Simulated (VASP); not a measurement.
# GaAs (F-43m) in VASP: settings compared

GaAs is run at these levels: PBEsol, LDA; tasks: single point.

All numbers are computed with VASP 6.6.1; they aren't measurements. Logs are shortened: lines on timing, memory, paths and dates and some standing lists are left out, and cuts for length are marked.

## Step 1: The cell of the first run

Symmetry: F-43m, No. 216, cubic system. The conventional cell has a = 5.658 Å, b = 5.658 Å, c = 5.658 Å, α = 90.00°, β = 90.00°, γ = 90.00°. Ga (site symmetry -43m) has 4 As at 2.45 Å within 3.2 Å. As (site symmetry -43m) has 4 Ga at 2.45 Å within 3.2 Å.

## Step 2: Single point, PBEsol

INCAR reads:

```
SYSTEM = GaAs
PREC = Accurate ; ENCUT = 520
EDIFF = 1E-7 ; ISMEAR = 0
SIGMA = 0.02 ; LREAL = .FALSE.
LASPH = .TRUE. ; NELM = 80
ALGO = Normal ; ISIF = 2
LWAVE = .FALSE. ; LCHARG = .TRUE.
GGA = PS ; LELF = .TRUE.
LVHAR = .TRUE. ; NBANDS = 16
```

KPOINTS reads:

```
Automatic mesh
0
G
  12 12 12
  0 0 0
```

POSCAR reads:

```
GaAs
1.0
    0.0000000000      2.8291375184      2.8291375184
    2.8291375184      0.0000000000      2.8291375184
    2.8291375184      2.8291375184      0.0000000000
Ga As
1 1
Direct
    0.0000000000      0.0000000000      0.0000000000
    0.2500000000      0.2500000000      0.2500000000
```

Potentials or basis: VASP PAW PBE potentials, release 64 (Ga_d, As).

Command:

```bash
$ cat potpaw_PBE.64/Ga_d/POTCAR potpaw_PBE.64/As/POTCAR > POTCAR
$ mpirun -np 1 vasp_std > vasp.out
```

OUTCAR:

```text
SYSTEM = GaAs
   PREC = Accurate
   ENCUT = 520
   EDIFF = 1E-7
   ISMEAR = 0
   LREAL = .FALSE.
   LASPH = .TRUE.
   NELM = 80
   ISIF = 2
   GGA = PS

 ion  position               nearest neighbor table
   1  0.000  0.000  0.000-   2 2.45   2 2.45   2 2.45   2 2.45
   2  0.250  0.250  0.250-   1 2.45   1 2.45   1 2.45   1 2.45

  LATTYP: Found a face centered cubic cell.
 ALAT       =     5.6582750368

  Lattice vectors:

 A1 = (   0.0000000000,   2.8291375184,   2.8291375184)
 A2 = (   2.8291375184,   0.0000000000,   2.8291375184)
 A3 = (   2.8291375184,   2.8291375184,   0.0000000000)

Analysis of symmetry for initial positions (statically):
=====================================================================
 Subroutine PRICEL returns:
 Original cell was already a primitive cell.

 Routine SETGRP: Setting up the symmetry group for a
 face centered cubic supercell.

 Subroutine GETGRP returns: Found 24 space group operations
 (whereof 24 operations were pure point group operations)
 out of a pool of 48 trial point group operations.

The static configuration has the point symmetry T_d .

Analysis of symmetry for dynamics (positions and initial velocities):
=====================================================================
 Subroutine PRICEL returns:
 Original cell was already a primitive cell.

 Routine SETGRP: Setting up the symmetry group for a
 face centered cubic supercell.

 Subroutine GETGRP returns: Found 24 space group operations
 (whereof 24 operations were pure point group operations)
 out of a pool of 48 trial point group operations.

The dynamic configuration has the point symmetry T_d .

 Subroutine INISYM returns: Found 24 space group operations
 (whereof 24 operations are pure point group operations),
 and found     1 'primitive' translations

----------------------------------------------------------------------------------------

                                     Primitive cell

  volume of cell :      45.2889

  direct lattice vectors                    reciprocal lattice vectors
     0.000000000  2.829137518  2.829137518    -0.176732307  0.176732307  0.176732307
     2.829137518  0.000000000  2.829137518     0.176732307 -0.176732307  0.176732307
     2.829137518  2.829137518  0.000000000     0.176732307  0.176732307 -0.176732307

  length of vectors
     4.001004648  4.001004648  4.001004648     0.306109335  0.306109335  0.306109335

  position of ions in fractional coordinates (direct lattice)
     0.000000000  0.000000000  0.000000000
     0.250000000  0.250000000  0.250000000

  ion indices of the primitive-cell ions
   primitive index   ion index
                 1           1
                 2           2

----------------------------------------------------------------------------------------

 KPOINTS: Automatic mesh

Automatic generation of k-mesh.
 Grid dimensions read from file:
 generate k-points for:   12   12   12

 Generating k-lattice:

  Cartesian coordinates                     Fractional coordinates (reciprocal lattice)
    -0.014727692  0.014727692  0.014727692     0.083333333  0.000000000  0.000000000
     0.014727692 -0.014727692  0.014727692     0.000000000  0.083333333  0.000000000
     0.014727692  0.014727692 -0.014727692     0.000000000  0.000000000  0.083333333

  Length of vectors
     0.025509111  0.025509111  0.025509111

  Shift w.r.t. Gamma in fractional coordinates (k-lattice)
     0.000000000  0.000000000  0.000000000

 Subroutine IBZKPT returns following result:
 ===========================================

 Found     72 irreducible k-points:

 Following reciprocal coordinates:
            Coordinates               Weight
  0.000000  0.000000  0.000000      1.000000
  0.083333  0.000000  0.000000      8.000000
  0.166667  0.000000  0.000000      8.000000
  0.250000  0.000000  0.000000      8.000000
  0.333333  0.000000  0.000000      8.000000
  0.416667  0.000000  0.000000      8.000000
[... 16 lines left out ...]
  0.500000  0.166667  0.000000     24.000000
 -0.416667  0.166667  0.000000     24.000000
 [... further k-points ...]
   k-points           NKPTS =     72   k-points in BZ     NKDIM =     72   number of bands    NBANDS=     16
   number of dos      NEDOS =    301   number of ions     NIONS =      2
   total plane-waves  NPLWV =  27000
   dimension x,y,z NGX =    30 NGY =   30 NGZ =   30
   dimension x,y,z NGXF=    60 NGYF=   60 NGZF=   60
   ions per type =               1   1
   NGX,Y,Z   is equivalent  to a cutoff of  12.47, 12.47, 12.47 a.u.
   NGXF,Y,Z  is equivalent  to a cutoff of  24.93, 24.93, 24.93 a.u.
 SYSTEM =  GaAs
   PREC   = accura    normal or accurate (medium, high low for compatibility)
   ISTART =      0    job   : 0-new  1-cont  2-samecut
   ICHARG =      2    charge: 1-file 2-atom 10-const
   ISPIN  =      1    spin polarized calculation?
   LNONCOLLINEAR =      F non collinear calculations
   LSORBIT =      F    spin-orbit coupling
   LASPH  =      T    aspherical Exc in radial PAW
   ENCUT  =  520.0 eV  38.22 Ry    6.18 a.u.   7.44  7.44  7.44*2*pi/ulx,y,z
   NELM   =     80;   NELMIN=  2; NELMDL= -5     # of ELM steps
   EDIFF  = 0.1E-06   stopping-criterion for ELM
   LREAL  =      F    real-space projection
   EDIFFG = 0.1E-05   stopping-criterion for IOM
   NSW    =      0    number of steps for IOM
   IBRION =     -1    ionic relax: 0-MD 1-quasi-New 2-CG
   NFREE  =      0    steps in history (QN), initial steepest desc. (CG)
   ISIF   =      2    stress and relaxation
   ISYM   =      2    0-nonsym 1-usesym 2-fastsym
   POTIM  = 0.5000    time-step for ionic-motion
   TEBEG  =    0.0;   TEEND  =   0.0 temperature during run
   PSTRESS=    0.0 pullay stress
   NELECT =      18.0000    total number of electrons
   NUPDOWN=      -1.0000    fix difference up-down
   EMIN   =  10.00;   EMAX   =-10.00  energy-range for DOS
   EFERMI =   0.00;   METHOD = LEGACY
   ISMEAR =     0;   SIGMA  =   0.02  broadening in eV -4-tet -1-fermi 0-gaus
   EFERMI_NEDOS =   21; number of points for ismear=-14 and -15
   IALGO  =     38    algorithm
   IMIX   =      4    mixing-type and parameters
     AMIX     =   0.40;   BMIX     =  1.00
     AMIX_MAG =   1.60;   BMIX_MAG =  1.00
  volume/ion in A,a.u.               =      22.64       152.81
  Fermi-wavevector in a.u.,A,eV,Ry     =   1.203654  2.274576 19.711884  1.448783
  Thomas-Fermi vector in A             =   2.339401
   LORBIT       =      0    0 simple, 1 ext, 2 COOP (PROOUT), +10 PAW based schemes
   GGA     = PS    functional components
   LHFCALC =     F    Hartree Fock is set to
   AEXX    =    0.0000 exact exchange contribution
   IVDW    =     0    specifies the selected vdW correction
   LEPSILON=     F    determine dielectric tensor
   LRPA    =     F    only Hartree local field effects (RPA)
 non-spin polarized calculation
 Gauss-broadening in eV      SIGMA  =   0.02
  energy-cutoff  :      520.00
  volume of cell :       45.29
 maximum number of plane-waves:      1243
 NGX is ok and might be reduce to    30
   NGX = 15   NGY = 15   NGZ = 15

 number of electron      17.9999993 magnetization

 Free energy of the ion-electron system (eV)
  ---------------------------------------------------
  ext. energy  EPLUGINS =         0.00000000
  ---------------------------------------------------
  free energy    TOTEN  =        -9.09250398 eV

  energy without entropy =       -9.09250398  energy(sigma->0) =       -9.09250398

 E-fermi :   3.9408     XC(G=0):  -9.7624

 val. band max:        3.7805741457   @ k =   0.0000   0.0000   0.0000
 cond. band min:       4.2187468875   @ k =   0.0000   0.0000   0.0000
 fundamental gap:      0.4381727418
 Fermi energy:         3.9407868575

 k-point     1 :       0.0000    0.0000    0.0000
  band No.  band energies     occupation
      1     -10.9881      2.00000
      2     -10.9881      2.00000
      3     -10.9881      2.00000
      4     -10.9086      2.00000
      5     -10.9086      2.00000
      6      -8.9542      2.00000
[... 8 lines left out ...]
     15      13.8844      0.00000
     16      13.8844      0.00000

 k-point     2 :       0.0833    0.0000    0.0000
  band No.  band energies     occupation
      1     -10.9945      2.00000
      2     -10.9864      2.00000
      3     -10.9864      2.00000
      4     -10.9087      2.00000
      5     -10.9087      2.00000
      6      -8.8721      2.00000
[... 8 lines left out ...]
     15      13.3213      0.00000
     16      13.3213      0.00000

 k-point     3 :       0.1667    0.0000    0.0000
  band No.  band energies     occupation
      1     -11.0110      2.00000
      2     -10.9821      2.00000
      3     -10.9821      2.00000
      4     -10.9088      2.00000
      5     -10.9088      2.00000
      6      -8.6330      2.00000
[... 8 lines left out ...]
     15      12.7634      0.00000
     16      12.7634      0.00000

 k-point     4 :       0.2500    0.0000    0.0000
  band No.  band energies     occupation
      1     -11.0318      2.00000
      2     -10.9768      2.00000
      3     -10.9768      2.00000
      4     -10.9083      2.00000
      5     -10.9083      2.00000
      6      -8.2601      2.00000
[... 8 lines left out ...]
     15      12.7446      0.00000
     16      12.7446      0.00000
[... 324 lines left out ...]
 k-point    22 :       0.4167    0.1667    0.0000
  band No.  band energies     occupation
      1     -11.0664      2.00000
      2     -10.9654      2.00000
      3     -10.9617      2.00000
      4     -10.9153      2.00000
      5     -10.9024      2.00000
      6      -7.4086      2.00000
[... 8 lines left out ...]
     15      14.6167      0.00000
     16      15.5164      0.00000

 k-point    23 :       0.5000    0.1667    0.0000
  band No.  band energies     occupation
      1     -11.0732      2.00000
      2     -10.9646      2.00000
      3     -10.9605      2.00000
      4     -10.9124      2.00000
      5     -10.9034      2.00000
      6      -7.0529      2.00000
[... 8 lines left out ...]
     15      15.2105      0.00000
     16      15.6091      0.00000

 k-point    24 :      -0.4167    0.1667    0.0000
  band No.  band energies     occupation
      1     -11.0733      2.00000
      2     -10.9648      2.00000
      3     -10.9614      2.00000
      4     -10.9094      2.00000
      5     -10.9058      2.00000
      6      -6.9951      2.00000
[... 8 lines left out ...]
     15      14.0909      0.00000
     16      14.7605      0.00000

 [... further k-points ...]
[... 5 lines left out ...]
  --------------------------------------------------------------------------------------
  -------------------------------------------------------------------------------------
  Total        0.0542510      0.0542510      0.0542510      0.0000000     -0.0000000      0.0000000
  in kB        1.9192272      1.9192272      1.9192272      0.0000000     -0.0000000      0.0000000
  external PRESSURE =       1.9192272 kB  Pullay stress =       0.0000000 kB

 VOLUME and BASIS-vectors are now :
 -----------------------------------------------------------------------------
  energy-cutoff  :      520.00
  volume of cell :       45.29
      direct lattice vectors                 reciprocal lattice vectors
     0.000000000  2.829137518  2.829137518    -0.176732307  0.176732307  0.176732307
     2.829137518  0.000000000  2.829137518     0.176732307 -0.176732307  0.176732307
     2.829137518  2.829137518  0.000000000     0.176732307  0.176732307 -0.176732307

 POSITION                                       TOTAL-FORCE (eV/Angst)
 -----------------------------------------------------------------------------------
      0.00000      0.00000      0.00000         0.000000      0.000000      0.000000
      1.41457      1.41457      1.41457        -0.000000     -0.000000     -0.000000
 -----------------------------------------------------------------------------------
    total drift:                                0.000000      0.000000      0.000000

  FREE ENERGIE OF THE ION-ELECTRON SYSTEM (eV)
  ---------------------------------------------------
  free  energy   TOTEN  =        -9.0925039817 eV

  energy  without entropy=       -9.0925039817  energy(sigma->0) =       -9.09250398
```

Run time: 40 s. Hardware: 1 thread of Intel Xeon Platinum 8488C (Sapphire Rapids), shared host; peak memory 0.2 GiB.

What came out:

| Quantity | Value |
| --- | --- |
| Free energy | -9.0925 eV |
| Pressure | 0.2 GPa |
| Band gap on the k mesh | 0.44 eV, direct |

Levels at points of the mesh, in eV from the valence-band top:
```
           k point  band 6  band 7  band 8  band 9  band 10  band 11  band 12  band 13
(0.00, 0.00, 0.00)  -12.73    0.00    0.00    0.00     0.44     3.69     3.69     3.69
(0.50, 0.00, 0.00)  -10.96   -6.67   -1.14   -1.14     0.92     4.58     4.58     7.58
(0.50, 0.50, 0.00)  -10.22   -6.84   -2.69   -2.69     1.36     1.57    10.11    10.11
```

Caveat: the PAW data sets were made with another functional, which shifts forces and pressure a little. PBEsol gaps usually lie below the measured ones, often by a third to a half.

## Step 3: Single point, LDA

INCAR reads:

```
SYSTEM = GaAs
PREC     = Accurate       ! precision mode
ENCUT    = 520            ! plane-wave cutoff, eV
EDIFF    = 1E-7           ! SCF threshold, eV
ISMEAR   = 0              ! smearing method
SIGMA    = 0.02           ! smearing width, eV
LREAL    = .False.        ! projectors in reciprocal space
LASPH    = .True.         ! aspherical terms in the spheres
NELM     = 60             ! most SCF steps
ALGO     = Normal         ! electronic algorithm
ISIF     = 2              ! what is computed and relaxed
LWAVE    = .False.        ! write WAVECAR
LCHARG   = .True.         ! write CHGCAR
GGA      = CA             ! functional
LELF     = .True.         ! ELF
LVHAR    = .True.       
NBANDS   = 16             ! bands
```

KPOINTS reads:

```
regular mesh
0
Gamma
  12 12 12
  0 0 0
```

POSCAR reads:

```
GaAs
1.0
    0.0000000000      2.8291375187      2.8291375187
    2.8291375187      0.0000000000      2.8291375187
    2.8291375187      2.8291375187      0.0000000000
Ga As
1 1
Direct
    0.0000000000      0.0000000000      0.0000000000
    0.2500000000      0.2500000000      0.2500000000
```

Potentials or basis: VASP PAW LDA potentials, release 64 (Ga_d, As).

Command:

```bash
$ cat potpaw_LDA.64/Ga_d/POTCAR potpaw_LDA.64/As/POTCAR > POTCAR
$ mpirun -np 1 vasp_std > vasp.out
```

It took 21 s on 1 thread of Intel Xeon 6975P-C (Granite Rapids), shared host; peak memory 0.18 GiB.

The run converged. Its results:

| Property | Result |
| --- | --- |
| Free energy | -9.6360 eV |
| Pressure | -1.8 GPa |
| Band gap on the k mesh | 0.31 eV, direct |

Levels at points of the mesh, in eV from the valence-band top:
| k point | band 6 | band 7 | band 8 | band 9 | band 10 | band 11 | band 12 | band 13 |
| --- | --- | --- | --- | --- | --- | --- | --- | --- |
| (0.00, 0.00, 0.00) | -12.75 | 0.00 | 0.00 | 0.00 | 0.31 | 3.67 | 3.67 | 3.67 |
| (0.50, 0.00, 0.00) | -10.99 | -6.68 | -1.14 | -1.14 | 0.86 | 4.58 | 4.58 | 7.56 |
| (0.50, 0.50, 0.00) | -10.25 | -6.86 | -2.68 | -2.68 | 1.35 | 1.55 | 10.02 | 10.02 |
